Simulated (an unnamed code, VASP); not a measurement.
**Two plane-wave programs on CdClF**

Contents of POSCAR:

```
CdClF
1.0
    3.6618280218      0.0000000000      0.0000000000
   -1.8309140109      3.1712360912      0.0000000000
    0.0000000000      0.0000000000     28.9016170456
Cd F Cl
1 1 1
Direct
    0.0000000000      0.0000000000      0.3181696849
    0.3333333333      0.6666666667      0.3500716307
    0.6666666667      0.3333333333      0.2659624681
```

The input INCAR.step1:

```
SYSTEM = CdClF
PREC = Accurate ; ENCUT = 520
ISMEAR = 0 ; SIGMA = 0.01
LREAL = .False. ; LASPH = .True.
NELM = 80 ; LDIPOL = .True.
IDIPOL = 3 ; DIPOL = 0.5 0.5 0.311
NBANDS = 20 ; GGA = PE
ALGO = Normal ; EDIFF = 1E-4
LWAVE = .True. ; LCHARG = .False.
```

File INCAR.step2:

```
SYSTEM = CdClF
PREC = Accurate ; ENCUT = 520
EDIFF = 1E-7 ; ISMEAR = 0
SIGMA = 0.01 ; LREAL = .False.
LASPH = .True. ; NELM = 80
ALGO = Normal ; ISIF = 2
LWAVE = .False. ; LCHARG = .True.
LDIPOL = .True. ; IDIPOL = 3
DIPOL = 0.5 0.5 0.311 ; METAGGA = R2SCAN
LMIXTAU = .True. ; LELF = .True.
LVHAR = .True. ; LVACPOTAV = .True.
NBANDS = 20 ; ISTART = 1
```

KPOINTS

```
regular mesh
0
Gamma
  12 12 1
  0 0 0
```

Input for the unnamed code:

```yaml
crystal:
  lattice:
    - [3.6618280218, 0.0, 0.0]
    - [-1.8309140109, 3.1712360912, 0.0]
    - [0.0, 0.0, 28.9016170456]
  atoms:
    - { symbol: Cd, position: [0.0, 0.0, 0.3181696849] }
    - { symbol: F, position: [0.3333333333, 0.6666666667, 0.3500716307] }
    - { symbol: Cl, position: [0.6666666667, 0.3333333333, 0.2659624681] }
  periodic: [true, true, false]
kpoints:
  mp_grid: { grid: [12, 12, 1] }
  band_path:
    path: [[0.0, 0.0, 0.0], [0.5, 0.0, 0.0], [0.3333333333, 0.3333333333, 0.0]]
    npoints: 1
hamiltonian:
  xc: r2scan
scf:
  occupations: { method: fixed }
  n_extra_bands: 4
output:
  forces: true
  stress: true
  eigenvalues: true
```

Alike in both runs: task single point; functional r2SCAN; k mesh 12 × 12 × 1; no spin polarisation.

|  | VASP | unnamed code |
| --- | --- | --- |
| version | VASP 6.6.1 | unnamed code |
| potentials or method | VASP PAW PBE potentials, release 64 (Cd, F, Cl) | plane waves, PAW |
| plane-wave cutoff (eV) | 520 | 500 |
| occupations | gaussian, width 0.01 eV | fixed |
| valence electrons in the cell | 26 | 34 |

|  | VASP | unnamed code | unnamed code less VASP |
| --- | --- | --- | --- |
| gap on the k mesh at the Fermi level (eV) | 3.75 | 3.77 | +0.024 |
| rms of the force components (eV/Å) | 0.029 | 0.002 | -0.0271 |

VASP's potentials were made for PBE, not for r2SCAN. Atom by atom the forces differ by 0.029 eV/Å (rms over components). VASP's potentials hold 26 valence electrons a cell and the unnamed code's 34, so a difference there can come from the potentials and not from the codes.

Cost of the runs:

|  | unnamed code | VASP |
| --- | --- | --- |
| wall time | 21 s | not given |
| run on | 2 threads | 1 core |
| processor | Arm Neoverse V1 | Intel Xeon Platinum 8259CL (Skylake/Cascade Lake) |
| launch command | `dft run input.yaml --threads 2 --pin off --max-ram 2764MiB --backend cpu --events-out ev --progress --plain --runs-dir out` | `mpirun -np 1 vasp_std > vasp.out` |

Each run was timed once on a host shared with other jobs, which can slow it. A time includes anything else that the run computed. The unnamed code was a development build. These times show the scale of the cost.
